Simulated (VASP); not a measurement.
# Ra2PCl: single point with PBEsol

The system is Ra2PCl.

```
Ra P Cl
1.0
     2.36390    1.36480    7.70482
    -2.36390    1.36480    7.70482
     0.00000   -2.72960    7.70482
Ra P Cl
2 1 1
Direct
  0.24172 0.24172 0.24172
  0.75828 0.75828 0.75828
  0.50000 0.50000 0.50000
  0.00000 0.00000 0.00000
```

| Item | Value |
| --- | --- |
| Program | VASP 6.6.1 |
| Task | single point |
| Functional | PBEsol |
| Potentials or basis | VASP PAW PBE potentials, release 64 (Ra_sv, P, Cl) |
| Cutoff | 520 eV |
| k mesh | 6 × 6 × 6 |
| Occupations | gaussian, width 0.05 eV |
| Spin | no spin polarisation |
| Dipole correction | no |
| Further INCAR settings | ALGO = Normal; EDIFF = 1e-06; NBANDS = 24 |

```json
{
  "Pressure": "0.0 GPa",
  "Band gap on the k mesh": "1.12 eV"
}
```

Levels at points of the mesh, in eV from the valence-band top:
```
           k point  band 12  band 13  band 14  band 15  band 16  band 17  band 18  band 19  band 20  band 21
(0.00, 0.00, 0.00)    -4.14    -4.14    -0.96    -0.16    -0.16     1.31     2.90     2.90     2.98     4.05
(0.50, 0.00, 0.00)    -4.15    -4.11    -1.04    -0.08    -0.06     1.99     2.61     3.78     4.30     5.50
(0.50, 0.50, 0.00)    -4.18    -4.17    -0.82    -0.01     0.00     1.12     3.49     4.16     4.44     5.22
(0.50, 0.50, 0.50)    -4.13    -4.13    -1.41    -0.27    -0.27     2.22     2.93     3.43     3.46     3.46
```

Run time: 3.7 min on 1 thread of Intel(R) Xeon(R) 6975P-C (Granite Rapids) (shared host), peak memory 0.6 GiB.

Caveat: the PAW data sets were made with another functional, which shifts forces and pressure a little; spin-orbit coupling is left out, which moves the levels of the heavy elements. A k mesh can miss the band edges.
